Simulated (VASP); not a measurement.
The system is HfB3N.

```
Hf B N
1.0
     3.46388    0.00000    0.00000
    -1.73194    2.99981    0.00000
     0.00000    0.00000    5.03390
Hf B N
1 3 1
Direct
  0.66667 0.33333 0.50000
  0.66667 0.33333 0.84669
  0.66667 0.33333 0.15331
  0.33333 0.66667 0.50000
  0.33333 0.66667 0.00000
```

The cell was generated, and may not be a known phase.

| Item | Value |
| --- | --- |
| Program | VASP 6.6.1 |
| Task | relaxation of cell and atoms |
| Functional | PBE |
| Potentials or basis | VASP PAW PBE potentials, release 64 (Hf_pv, B, N) |
| Cutoff | 600 eV |
| k mesh | 5 × 5 × 3 |
| Occupations | gaussian, width 0.2 eV |
| Spin | no spin polarisation |

At the start: pressure 60.0 GPa; volume 10.46 Å³/atom.

Task: Where does the relaxation end?

Result: Over 11 steps the energy falls by 1324.4 meV/atom and the volume is 15.18 Å³/atom (+45.1 %); space group P-6m2 (No. 187, to 0.1 Å) before and after.

Step by step:
| step | energy change (eV) | largest force (eV/Å) | pressure (GPa) | volume (Å³) |
| --- | --- | --- | --- | --- |
| 1 | 0.0000 | 7.8996 | 59.96 | 52.31 |
| 2 | 2.4544 | 48.3488 | 20.28 | 86.43 |
| 3 | -4.4172 | 14.6124 | 28.35 | 65.54 |
| 4 | -5.8438 | 0.7811 | -11.74 | 88.64 |
| 5 | -6.5266 | 1.6974 | -1.73 | 78.28 |
| 6 | -6.5283 | 1.8449 | -1.26 | 77.94 |
| 7 | -6.5284 | 1.9595 | -0.89 | 77.68 |
| 8 | -6.5985 | 1.1261 | 1.05 | 75.69 |
| 9 | -6.6054 | 0.7232 | 2.08 | 74.80 |
| 10 | -6.6210 | 0.1368 | 0.63 | 75.64 |
| 11 | -6.6218 | 0.0196 | 0.22 | 75.89 |

Final structure:
```
CELL_PARAMETERS angstrom
3.69420 0.00000 0.00000
-1.84710 3.19927 0.00000
0.00000 0.00000 6.42113
ATOMIC_POSITIONS crystal
Hf 0.66667 0.33333 0.50000
B 0.66667 0.33333 0.87645
B 0.66667 0.33333 0.12355
B 0.33333 0.66667 0.50000
N 0.33333 0.66667 0.00000
```

Caveat: the k points lie up to 0.39 Å⁻¹ apart in the final cell; the volume moved by over 15 % at a fixed basis, so the end points are rough.

The PBE cell relaxation behind this (5 atoms in its input) took 3.3 min (wall time) on one MPI rank of Intel Xeon 8481C. The command was `mpirun -np 1 vasp_std > vasp.out`. The host was shared with other jobs.
